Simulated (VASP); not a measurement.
A run of VASP 6.6.1 is set up as follows.

File INCAR:

```
PREC = Accurate
ENCUT = 600
EDIFF = 1E-7
ISMEAR = 0
SIGMA = 0.15
LREAL = False
LASPH = True
NELM = 120
ALGO = Normal
ISIF = 3
LWAVE = False
LCHARG = False
GGA = PE
IBRION = 2
NSW = 36
EDIFFG = -0.08
GGA_COMPAT = False
NELMIN = 4
```

The input KPOINTS:

```
regular mesh
0
Gamma
  3 3 2
```

File POSCAR:

```
In2SbN3
1.0
    4.0450663300      0.0000000000      0.0000000000
   -2.0225331700      3.5031302000      0.0000000000
    0.0000000000      0.0000000000      7.5598361200
In Sb N
2 1 3
Direct
    0.6666666700      0.3333333300      0.2480740000
    0.6666666700      0.3333333300      0.7519260000
    0.0000000000      0.0000000000      0.0000000000
    0.0000000000      0.0000000000      0.5000000000
    0.3333333300      0.6666666700      0.0000000000
    0.3333333300      0.6666666700      0.5000000000
```

Potentials or basis: VASP PAW PBE potentials, release 64 (In_d, Sb, N).

The run is started by

```console
$ cat potpaw_PBE.64/In_d/POTCAR potpaw_PBE.64/Sb/POTCAR potpaw_PBE.64/N/POTCAR > POTCAR
$ mpirun -np 1 vasp_std > vasp.out
```

Q: What does it give for the space group after relaxing (to 0.1 Å)?

A: P-6m2 (No. 187).

Q: Estimate the band gap on the k mesh.

A: Zero (bands 23 and 24 overlap by 0.87 eV).

Q: What does it give for the relaxed cell?

A: a = 3.660 Å, b = 3.660 Å, c = 9.385 Å, α = 90.00°, β = 90.00°, γ = 120.00°.

Final structure:
```xyz
6
Lattice="3.6598 0.0000 0.0000 -1.8299 3.1695 0.0000 0.0000 0.0000 9.3853" Properties=species:S:1:pos:R:3 pbc="T T T"
In    1.8299    1.0565    2.9550
In    1.8299    1.0565    6.4303
Sb    0.0000    0.0000    0.0000
N    -1.8299    3.1695    4.6927
N     0.0000    2.1130    0.0000
N     0.0000    2.1130    4.6927
```

Caveat: the k points lie up to 0.66 Å⁻¹ apart in the final cell, too coarse for converged energies and pressures of a metal; a cell axis changed by over 15 % at a fixed basis, so the end point is rough; spin-orbit coupling is left out, which moves the levels of the heavy elements.

The PBE cell relaxation behind this (6 atoms in its input) needed 7.2 min on one MPI rank of Intel Xeon 8481C. The host was shared with other jobs, which can slow a run.
